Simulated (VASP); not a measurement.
# GaSb in VASP: a series of runs, part 2 of 3

VASP 6.6.1. Earlier steps stand in the parts before.

### Step 3. Single point, PBE+D3(BJ)

Input file INCAR:

```
PREC = Accurate
ENCUT = 400
EDIFF = 1E-6
ISMEAR = 0
SIGMA = 0.01
LREAL = F
LASPH = T
NELM = 120
ALGO = Normal
ISIF = 2
LWAVE = F
LCHARG = T
LDIPOL = T
IDIPOL = 3
DIPOL = 0.5 0.5 0.500
GGA = PE
IVDW = 12
LELF = T
LVHAR = T
LVACPOTAV = T
NBANDS = 16
GGA_COMPAT = F
NELMDL = -8
```

Input file KPOINTS:

```
Automatic mesh
0
Gamma
  9 9 1
```

Input file POSCAR:

```
GaSb
1.0
    4.1060000000      0.0000000000      0.0000000000
   -2.0530000000      3.5559003079      0.0000000000
    0.0000000000      0.0000000000     28.0000000000
Ga Sb
1 1
Direct
    0.3333333333      0.6666666667      0.5026964286
    0.6666666667      0.3333333333      0.4973035714
```

Potentials or basis: VASP PAW PBE potentials, release 64 (Ga_d, Sb).

The run is started by

```bash
cat potpaw_PBE.64/Ga_d/POTCAR potpaw_PBE.64/Sb/POTCAR > POTCAR
mpirun -np 1 vasp_std > vasp.out
```

OUTCAR:

```text
PREC = Accurate
   ENCUT = 400
   EDIFF = 1E-6
   ISMEAR = 0
   LREAL = F
   LASPH = T
   NELM = 120
   ISIF = 2
   GGA = PE
   IVDW = 12
   NELMDL = -8
 IVDW          = 12

 ion  position               nearest neighbor table
   1  0.333  0.667  0.503-   2 2.38   2 2.38   2 2.38
   2  0.667  0.333  0.497-   1 2.38   1 2.38   1 2.38

  LATTYP: Found a hexagonal cell.
 ALAT       =     4.1060000000
 C/A-ratio  =     6.8192888456

  Lattice vectors:

 A1 = (   4.1060000000,   0.0000000000,   0.0000000000)
 A2 = (  -2.0530000000,   3.5559003079,   0.0000000000)
 A3 = (   0.0000000000,   0.0000000000,  28.0000000000)

Analysis of symmetry for initial positions (statically):
=====================================================================
 Subroutine PRICEL returns:
 Original cell was already a primitive cell.

 Routine SETGRP: Setting up the symmetry group for a
 hexagonal supercell.

 Subroutine GETGRP returns: Found  6 space group operations
 (whereof  6 operations were pure point group operations)
 out of a pool of 24 trial point group operations.

The static configuration has the point symmetry C_3v.

Analysis of symmetry for dynamics (positions and initial velocities):
=====================================================================
 Subroutine PRICEL returns:
 Original cell was already a primitive cell.

 Routine SETGRP: Setting up the symmetry group for a
 hexagonal supercell.

 Subroutine GETGRP returns: Found  6 space group operations
 (whereof  6 operations were pure point group operations)
 out of a pool of 24 trial point group operations.

The dynamic configuration has the point symmetry C_3v.

 Subroutine INISYM returns: Found  6 space group operations
 (whereof  6 operations are pure point group operations),
 and found     1 'primitive' translations

----------------------------------------------------------------------------------------

                                     Primitive cell

  volume of cell :     408.8147

  direct lattice vectors                    reciprocal lattice vectors
     4.106000000  0.000000000  0.000000000     0.243546030  0.140611366  0.000000000
    -2.053000000  3.555900308  0.000000000     0.000000000  0.281222732  0.000000000
     0.000000000  0.000000000 28.000000000     0.000000000  0.000000000  0.035714286

  length of vectors
     4.106000000  4.106000000 28.000000000     0.281222732  0.281222732  0.035714286

  position of ions in fractional coordinates (direct lattice)
     0.333333333  0.666666667  0.502696429
     0.666666667  0.333333333  0.497303571

  ion indices of the primitive-cell ions
   primitive index   ion index
                 1           1
                 2           2

----------------------------------------------------------------------------------------

 KPOINTS: Automatic mesh

Automatic generation of k-mesh.
 Grid dimensions read from file:
 generate k-points for:    9    9    1

 Generating k-lattice:

  Cartesian coordinates                     Fractional coordinates (reciprocal lattice)
     0.027060670  0.015623485  0.000000000     0.111111111  0.000000000  0.000000000
     0.000000000  0.031246970  0.000000000     0.000000000  0.111111111  0.000000000
     0.000000000  0.000000000  0.035714286     0.000000000  0.000000000  1.000000000

  Length of vectors
     0.031246970  0.031246970  0.035714286

  Shift w.r.t. Gamma in fractional coordinates (k-lattice)
     0.000000000  0.000000000  0.000000000

 Subroutine IBZKPT returns following result:
 ===========================================

 Found     12 irreducible k-points:

 Following reciprocal coordinates:
            Coordinates               Weight
  0.000000  0.000000  0.000000      1.000000
  0.111111 -0.000000  0.000000      6.000000
  0.222222 -0.000000  0.000000      6.000000
  0.333333 -0.000000  0.000000      6.000000
  0.444444 -0.000000  0.000000      6.000000
  0.111111  0.111111  0.000000      6.000000
  0.222222  0.111111  0.000000     12.000000
  0.333333  0.111111  0.000000     12.000000
  0.444444  0.111111  0.000000      6.000000
  0.222222  0.222222  0.000000      6.000000
  0.333333  0.222222  0.000000     12.000000
  0.333333  0.333333  0.000000      2.000000
   k-points           NKPTS =     12   k-points in BZ     NKDIM =     12   number of bands    NBANDS=     16
   number of dos      NEDOS =    301   number of ions     NIONS =      2
   total plane-waves  NPLWV = 150528
   dimension x,y,z NGX =    28 NGY =   28 NGZ =  192
   dimension x,y,z NGXF=    56 NGYF=   56 NGZF=  384
   ions per type =               1   1
   NGX,Y,Z   is equivalent  to a cutoff of  11.34, 11.34, 11.40 a.u.
   NGXF,Y,Z  is equivalent  to a cutoff of  22.67, 22.67, 22.80 a.u.
 SYSTEM =  unknown system
   PREC   = accura    normal or accurate (medium, high low for compatibility)
   ISTART =      0    job   : 0-new  1-cont  2-samecut
   ICHARG =      2    charge: 1-file 2-atom 10-const
   ISPIN  =      1    spin polarized calculation?
   LNONCOLLINEAR =      F non collinear calculations
   LSORBIT =      F    spin-orbit coupling
   LASPH  =      T    aspherical Exc in radial PAW
   ENCUT  =  400.0 eV  29.40 Ry    5.42 a.u.   6.70  6.70 45.66*2*pi/ulx,y,z
   NELM   =    120;   NELMIN=  2; NELMDL= -8     # of ELM steps
   EDIFF  = 0.1E-05   stopping-criterion for ELM
   LREAL  =      F    real-space projection
   EDIFFG = 0.1E-04   stopping-criterion for IOM
   NSW    =      0    number of steps for IOM
   IBRION =     -1    ionic relax: 0-MD 1-quasi-New 2-CG
   NFREE  =      0    steps in history (QN), initial steepest desc. (CG)
   ISIF   =      2    stress and relaxation
   ISYM   =      2    0-nonsym 1-usesym 2-fastsym
   POTIM  = 0.5000    time-step for ionic-motion
   TEBEG  =    0.0;   TEEND  =   0.0 temperature during run
   PSTRESS=    0.0 pullay stress
   NELECT =      18.0000    total number of electrons
   NUPDOWN=      -1.0000    fix difference up-down
   EMIN   =  10.00;   EMAX   =-10.00  energy-range for DOS
   EFERMI =   0.00;   METHOD = LEGACY
   ISMEAR =     0;   SIGMA  =   0.01  broadening in eV -4-tet -1-fermi 0-gaus
   EFERMI_NEDOS =   21; number of points for ismear=-14 and -15
   IALGO  =     38    algorithm
   IMIX   =      4    mixing-type and parameters
     AMIX     =   0.40;   BMIX     =  1.00
     AMIX_MAG =   1.60;   BMIX_MAG =  1.00
  volume/ion in A,a.u.               =     204.41      1379.41
  Fermi-wavevector in a.u.,A,eV,Ry     =   0.578083  1.092418  4.546793  0.334180
  Thomas-Fermi vector in A             =   1.621246
   LORBIT       =      0    0 simple, 1 ext, 2 COOP (PROOUT), +10 PAW based schemes
   GGA     = PE    functional components
   LHFCALC =     F    Hartree Fock is set to
   AEXX    =    0.0000 exact exchange contribution
   IVDW    =    12    specifies the selected vdW correction
   LEPSILON=     F    determine dielectric tensor
   LRPA    =     F    only Hartree local field effects (RPA)
 non-spin polarized calculation
 Gauss-broadening in eV      SIGMA  =   0.01
  energy-cutoff  :      400.00
  volume of cell :      408.81
 maximum number of plane-waves:      7477
 NGX is ok and might be reduce to    28
   NGX = 13   NGY = 13   NGZ = 91

 number of electron      18.0000003 magnetization

 dipolmoment           0.000000      0.000000     -0.010946 electrons x Angstroem

 Free energy of the ion-electron system (eV)
  ---------------------------------------------------
  ext. energy  EPLUGINS =         0.00000000
  ---------------------------------------------------
  free energy    TOTEN  =        -5.91064498 eV

  energy without entropy =       -5.91064498  energy(sigma->0) =       -5.91064498

 E-fermi :  -3.5003     XC(G=0):  -1.6407

 val. band max:       -3.5493428903   @ k =   0.3333   0.3333   0.0000
 cond. band min:      -2.2937548654   @ k =   0.0000   0.0000   0.0000
 fundamental gap:      1.2555880249
 Fermi energy:        -3.5002602387

 k-point     1 :       0.0000    0.0000    0.0000
  band No.  band energies     occupation
      1     -18.8192      2.00000
      2     -18.7977      2.00000
      3     -18.7977      2.00000
      4     -18.6778      2.00000
      5     -18.6778      2.00000
      6     -14.7970      2.00000
[... 205 lines left out ...]
      3     -18.7316      2.00000
      4     -18.6921      2.00000
      5     -18.6817      2.00000
      6     -12.4609      2.00000
[... 8 lines left out ...]
     15       3.8396      0.00000
     16       3.9591      0.00000

------------------------ aborting loop because EDIFF is reached ----------------------------------------

 vacuum level on the upper side and lower side of the slab       (xc-potential included)        -0.162        -0.074

 Edisp (eV)   -0.32470

 E8    (eV) :    -0.1627

  FORCE on cell =-STRESS in cart. coord.  units (eV):
  Direction    XX          YY          ZZ          XY          YZ          ZX
  --------------------------------------------------------------------------------------
  -------------------------------------------------------------------------------------
  Total       6.91231     6.91231     0.00687    -0.00000     0.00000     0.00000
  in kB      27.08990    27.08990     0.02692    -0.00000     0.00000     0.00000
  external pressure =       18.07 kB  Pullay stress =        0.00 kB

 VOLUME and BASIS-vectors are now :
 -----------------------------------------------------------------------------
  energy-cutoff  :      400.00
  volume of cell :      408.81
      direct lattice vectors                 reciprocal lattice vectors
     4.106000000  0.000000000  0.000000000     0.243546030  0.140611366  0.000000000
    -2.053000000  3.555900308  0.000000000     0.000000000  0.281222732  0.000000000
     0.000000000  0.000000000 28.000000000     0.000000000  0.000000000  0.035714286

 POSITION                                       TOTAL-FORCE (eV/Angst)
 -----------------------------------------------------------------------------------
     -0.00000      2.37060     14.07550        -0.000000      0.000000      0.431045
      2.05300      1.18530     13.92450         0.000000     -0.000000     -0.431045
 -----------------------------------------------------------------------------------
    total drift:                               -0.000002      0.000001     -0.000263

  FREE ENERGIE OF THE ION-ELECTRON SYSTEM (eV)
  ---------------------------------------------------
  free  energy   TOTEN  =        -6.2353458488 eV

  energy  without entropy=       -6.2353458488  energy(sigma->0) =       -6.23534585

 vacuum level on the upper side and lower side of the slab         1.231         1.367
```

It took 1.9 min on 1 thread of Intel Xeon 8481C, shared host; peak memory 0.39 GiB.

What came out:

- Free energy: -6.2353 eV
- Largest force: 0.431 eV/Å
- Band gap on the k mesh: 1.26 eV (least direct gap 1.51 eV)
- Dispersion energy per atom: -0.162 eV
- Ionisation potential of the upper face: 4.78 eV

Forces in eV/Å, atoms in the order of the input:
```
Ga   0.000  0.000  0.431
Sb   0.000  0.000 -0.431
```

Levels at points of the mesh, in eV from the valence-band top:
```
           k point  band 6  band 7  band 8  band 9  band 10  band 11  band 12  band 13
(0.00, 0.00, 0.00)  -11.25   -2.54   -0.53   -0.53     1.26     3.52     4.20     4.20
```

Caveat: spin-orbit coupling is left out, which moves the levels of the heavy elements.

(Continued in part 3 of 3.)

The gap in the log of VASP goes by the Fermi energy; the results here count the filled bands.